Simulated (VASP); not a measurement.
The system is Na2Zr.

```
CELL_PARAMETERS angstrom
0.00000 3.87480 3.87480
3.87480 0.00000 3.87480
3.87480 3.87480 0.00000
ATOMIC_POSITIONS crystal
Na 0.62500 0.62500 0.62500
Na 0.12500 0.62500 0.62500
Na 0.62500 0.62500 0.12500
Na 0.62500 0.12500 0.62500
Zr 0.00000 0.00000 0.00000
Zr 0.25000 0.25000 0.25000
```

* Program: VASP 6.6.1
* Task: relaxation of cell and atoms
* Functional: PBE
* Potentials or basis: VASP PAW PBE potentials, release 64 (Na_sv, Zr_sv)
* Cutoff: 1130 eV
* k mesh: 4 × 4 × 4
* Occupations: gaussian, width 0.1 eV
* Spin: no spin polarisation

At the start: pressure 14.2 GPa; volume 19.39 Å³/atom.

**Question.** Where does the relaxation end?

**Answer.** Over 4 steps the energy falls by 219.3 meV/atom and the volume is 25.64 Å³/atom (+32.2 %); space group Fd-3m (No. 227, to 0.1 Å) before and after.

Step by step:
```
step  energy change (eV)  largest force (eV/Å)  pressure (GPa)  volume (Å³)
   1              0.0000                0.0000           14.18       116.35
   2             -1.2927                0.0000            1.26       147.70
   3             -1.3147                0.0000           -0.26       155.23
   4             -1.3159                0.0000           -0.01       153.85
```

Final structure:
```yaml
crystal:
  lattice:
    - [0.00000, 4.25291, 4.25291]
    - [4.25291, 0.00000, 4.25291]
    - [4.25291, 4.25291, 0.00000]
  atoms:
    - { symbol: Na, position: [0.62500, 0.62500, 0.62500] }
    - { symbol: Na, position: [0.12500, 0.62500, 0.62500] }
    - { symbol: Na, position: [0.62500, 0.62500, 0.12500] }
    - { symbol: Na, position: [0.62500, 0.12500, 0.62500] }
    - { symbol: Zr, position: [0.00000, 0.00000, 0.00000] }
    - { symbol: Zr, position: [0.25000, 0.25000, 0.25000] }
```

Caveat: the volume moved by over 15 % at a fixed basis, so the end points are rough.

The PBE cell relaxation behind this (6 atoms in its input) took 7.4 min (wall time) on one MPI rank of Intel Xeon Platinum 8375C (Ice Lake). The command was `mpirun -np 1 vasp_std > vasp.out`. The host was shared with other jobs, which can slow a run.
